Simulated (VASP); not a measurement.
H4SO, 18 atoms in the cell. The cell holds a disordered packing, 18 atoms: a = 6.463 Å, b = 6.463 Å, c = 6.463 Å, α = 90.00°, β = 90.00°, γ = 90.00°. 

```yaml
Program: VASP 6.6.1
Task: single point
Functional: r2SCAN
Dispersion: D3(BJ)
Potentials_or_basis: VASP PAW PBE potentials, release 64 (S, H, O)
Cutoff: 520 eV
k_mesh: 1 × 1 × 1
Occupations: fermi-dirac, width 0.02 eV
Spin: no spin polarisation
Dipole_correction: no
Further_INCAR_settings: LREAL = Auto; ALGO = Normal; EDIFF = 1e-06; NBANDS = 39
```

Potentials or basis: VASP PAW PBE potentials, release 64 (S, H, O).

Command:

```sh
$ cat potpaw_PBE.64/S/POTCAR potpaw_PBE.64/H/POTCAR potpaw_PBE.64/O/POTCAR > POTCAR
$ cp INCAR.step1 INCAR
$ mpirun -np 1 vasp_gam > vasp.out
$ cp INCAR.step2 INCAR
$ mpirun -np 1 vasp_gam > vasp.out
```

Hardware: 1 thread of Intel Xeon 8481C, on a shared host.

Question: How long does it take, and how much memory?

Answer: It took 83 s on 1 thread of Intel Xeon 8481C, on a shared host, peak memory 0.33 GiB. Counts: k points 1.
